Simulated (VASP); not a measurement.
Here is a VASP 6.6.1 calculation.

The input INCAR:

```
SYSTEM = Cd4TeO3
PREC = Accurate
ENCUT = 600
EDIFF = 1E-6
ISMEAR = 0
SIGMA = 0.15
LREAL = .False.
LASPH = .True.
NELM = 120
ALGO = Normal
ISIF = 2
LWAVE = .False.
LCHARG = .False.
GGA = PE
NBANDS = 46
GGA_COMPAT = .False.
```

KPOINTS

```
Automatic mesh
0
Gamma
  4 4 1
  0 0 0
```

Contents of POSCAR:

```
Cd4TeO3
1.0
    3.0734817927      0.0000000000      0.0000000000
    0.0000000000      3.0734817927      0.0000000000
    0.0000000000      0.0000000000     13.7887585202
Cd Te O
4 1 3
Direct
    0.0000000000      0.0000000000      0.8110545065
    0.0000000000      0.0000000000      0.1889454935
    0.0000000000      0.0000000000      0.3968002547
    0.0000000000      0.0000000000      0.6031997453
    0.5000000000      0.5000000000      0.0000000000
    0.5000000000      0.5000000000      0.2746162168
    0.5000000000      0.5000000000      0.5000000000
    0.5000000000      0.5000000000      0.7253837832
```

Potentials or basis: VASP PAW PBE potentials, release 64 (Cd, Te, O).

Command:

```bash
$ cat potpaw_PBE.64/Cd/POTCAR potpaw_PBE.64/Te/POTCAR potpaw_PBE.64/O/POTCAR > POTCAR
$ mpirun -np 1 vasp_std > vasp.out
```

**Question.** What does it give for the pressure?

**Answer.** 0.2 GPa.

**Question.** Estimate the largest force.

**Answer.** 0.040 eV/Å.

Forces on the atoms (eV/Å):
```
Cd   0.000  0.000  0.040
Cd   0.000  0.000 -0.040
Cd   0.000  0.000  0.009
Cd   0.000  0.000 -0.009
Te   0.000  0.000  0.000
O    0.000  0.000  0.033
O    0.000  0.000  0.000
O    0.000  0.000 -0.033
```

Caveat: the k points lie up to 0.51 Å⁻¹ apart.

The PBE single point behind this (8 atoms in its input) took 63 s (wall time) on one MPI rank of Intel Xeon (Emerald Rapids). The host was shared with other jobs.
